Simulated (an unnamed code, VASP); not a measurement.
# ScB2P3 in VASP and in the unnamed code

```xyz
6
Lattice="2.3489 1.3561 4.6188 -2.3489 1.3561 4.6188 0.0000 -2.7123 4.6188" Properties=species:S:1:pos:R:3 pbc="T T T"
Sc    0.0000    0.0000    6.9283
B     0.0000    0.0000    3.0035
B     0.0000    0.0000   10.8530
P     1.1744   -0.6781    4.6188
P    -1.1744   -0.6781    4.6188
P     0.0000    1.3561    4.6188
```

Change from the starting cell: species swapped into the Y2CoRu3 type (R-3m, No. 166).

Alike in both runs: functional PBE; k mesh 6 × 6 × 6; occupations gaussian, width 0.1 eV; no spin polarisation.

The unnamed code relaxed the structure, and its values are those at the end. VASP's run is a single point on that final structure, the one shown.

|  | VASP | unnamed code |
| --- | --- | --- |
| version | VASP 6.6.1 | unnamed code |
| potentials or method | VASP PAW PBE potentials, release 64 (Sc_sv, B, P) | scalar-relativistic, plane waves, PAW |
| plane-wave cutoff (eV) | 520 | 420 |
| valence electrons in the cell | 32 | 32 |

|  | VASP | unnamed code | unnamed code less VASP |
| --- | --- | --- | --- |
| gap on the k mesh at the Fermi level (eV) | none | none | - |
| pressure (GPa) | -0.1 | 0.0 | +0.11 |
| rms of the force components (eV/Å) | 0.005 | 0.001 | -0.0038 |

A gap of «none» marks a metal or a gap that the smearing closes.

Cost of the runs:

- unnamed code: 109 s of wall time on 1 thread of an Intel Xeon at 2.5 GHz (Skylake/Cascade Lake), started by `dft run input.yaml --threads 1 --pin off --max-ram 2560MiB --backend cpu --events-out ev --progress --plain --runs-dir out`.

Each time is that of a single run on a shared host, so it is rough. The unnamed code's time covers its whole relaxation, of 11 steps. The unnamed code was a development build. These times show the scale of the cost.
